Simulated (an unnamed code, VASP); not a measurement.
# Sn3Se2 in VASP and in the unnamed code

INCAR

```
SYSTEM = Sn3Se2
  PREC = Accurate
  ENCUT = 520
  EDIFF = 1E-6
  ISMEAR = 0
  SIGMA = 0.1
  LREAL = .False.
  LASPH = .True.
  NELM = 60
  ALGO = Normal
  ISIF = 2
  LWAVE = .False.
  LCHARG = .False.
  GGA = PE
  NBANDS = 65
```

File KPOINTS:

```
Automatic mesh
0
Gamma
  3 3 3
  0 0 0
```

Contents of POSCAR:

```
Sn3Se2
1.0
    3.4702385758      2.0035431759      6.3163553358
   -3.4702385758      2.0035431759      6.3163553358
    0.0000000000     -4.0070863518      6.3163553358
Sn Se
6 4
Direct
    0.0562500000      0.4437500000      0.7500000000
    0.7500000000      0.0562500000      0.4437500000
    0.4437500000      0.7500000000      0.0562500000
    0.9437500000      0.5562500000      0.2500000000
    0.2500000000      0.9437500000      0.5562500000
    0.5562500000      0.2500000000      0.9437500000
    0.8521800000      0.8521800000      0.8521800000
    0.6478200000      0.6478200000      0.6478200000
    0.1478200000      0.1478200000      0.1478200000
    0.3521800000      0.3521800000      0.3521800000
```

Input for the unnamed code:

```yaml
crystal:
  lattice:
    - [3.4702385758, 2.0035431759, 6.3163553358]
    - [-3.4702385758, 2.0035431759, 6.3163553358]
    - [0.0, -4.0070863518, 6.3163553358]
  atoms:
    - { symbol: Sn, position: [0.05625, 0.44375, 0.75] }
    - { symbol: Sn, position: [0.75, 0.05625, 0.44375] }
    - { symbol: Sn, position: [0.44375, 0.75, 0.05625] }
    - { symbol: Sn, position: [0.94375, 0.55625, 0.25] }
    - { symbol: Sn, position: [0.25, 0.94375, 0.55625] }
    - { symbol: Sn, position: [0.55625, 0.25, 0.94375] }
    - { symbol: Se, position: [0.85218, 0.85218, 0.85218] }
    - { symbol: Se, position: [0.64782, 0.64782, 0.64782] }
    - { symbol: Se, position: [0.14782, 0.14782, 0.14782] }
    - { symbol: Se, position: [0.35218, 0.35218, 0.35218] }
basis:
  ecutwfc: 420
kpoints:
  mp_grid: { grid: [3, 3, 3] }
hamiltonian:
  xc: pbe
scf:
  occupations: { method: gaussian, width: 0.1 }
  lower_state_search: "off"
output:
  forces: true
  stress: true
  eigenvalues: true
```

Alike in both runs: task single point; functional PBE; k mesh 3 × 3 × 3; occupations gaussian, width 0.1 eV; no spin polarisation.

```csv
,VASP,unnamed code
version,VASP 6.6.1,unnamed code
potentials or method,"VASP PAW PBE potentials, release 64 (Sn_d, Se)","scalar-relativistic, plane waves, PAW"
plane-wave cutoff (eV),520,420
valence electrons in the cell,108,148
```

The unnamed code gave:

| Item | Value |
| --- | --- |
| gap on the k mesh at the Fermi level (eV) | none |
| pressure (GPa) | 11.4 |
| traceless stress, the component that is largest in VASP (GPa) | -1.66 |
| rms of the force components (eV/Å) | 0.265 |

**Question.** Which values does VASP return?

**Answer.** gap on the k mesh at the Fermi level (eV): none; pressure (GPa): 11.4; traceless stress, the component that is largest in VASP (GPa): -1.67; rms of the force components (eV/Å): 0.267.

Atom by atom the forces differ by 0.002 eV/Å (rms over components). A gap of «none» marks a metal or a gap that the smearing closes. The functional is the same, so the differences come from potentials, cutoffs and numerics. VASP's potentials hold 108 valence electrons a cell and the unnamed code's 148, so a difference there can come from the potentials and not from the codes.

The k mesh is coarse, so the values compare programs but aren't converged.

Cost of the runs:

- unnamed code: 11 s of wall time on 1 thread of an Intel Xeon Platinum 8488C (Sapphire Rapids), started by `dft run input.yaml --threads 1 --pin off --max-ram 2560MiB --backend cpu --events-out ev --progress --plain --runs-dir out`.

Each run was timed once on a shared host, so it is rough. A time includes anything else that the run computed. The unnamed code was a development build.
